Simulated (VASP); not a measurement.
Mn:

```xyz
2
Lattice="2.9300 0.0000 0.0000 0.0000 2.9300 0.0000 0.0000 0.0000 2.9300" Properties=species:S:1:pos:R:3 pbc="T T T"
Mn    0.0000    0.0000    0.0000
Mn    1.4650    1.4650    1.4650
```

This isn't the form of Mn at room conditions, which is a 58-atom cubic cell.

Base run:

- Program: VASP 6.6.1
- Functional: PBE
- Potentials or basis: VASP PAW PBE potentials, release 64 (Mn_pv)
- Cutoff: 500 eV
- k mesh: 6 × 6 × 6
- Occupations: fermi-dirac, width 0.1 eV
- Spin: collinear spin, ferrimagnetic start
- Starting moments: [3.3, -1.3] μB

Its results: band gap on the k mesh zero (filled and empty bands overlap); pressure -10.7 GPa; net moment 2.01 μB per cell; site moments Mn +2.93, -0.94 μB.

Question: The run is repeated on the same cell with these changes: spin from collinear spin, ferrimagnetic start to collinear spin, antiferromagnetic start; moments at the start from [3.3, -1.3] to [3.0, -3.0]. What comes out?

Answer: Band gap on the k mesh zero (filled and empty bands overlap); pressure -2.8 GPa; net moment 0.00 μB per cell; site moments Mn +2.55, -2.55 μB.

Caveats: the cell stands under tension (at least some runs); the antiferromagnetic order is the one typed at the start, and another may lie lower (at least some runs).

Run times: of two timed runs behind this (PBE single point; inputs of 2 atoms), the shorter needed 14 s of wall time and the longer 16 s, on one MPI rank of Intel Xeon Platinum 8559C (Emerald Rapids). Launch command: `mpirun -np 1 vasp_std > vasp.out`. The hosts were shared, so the times are rough.
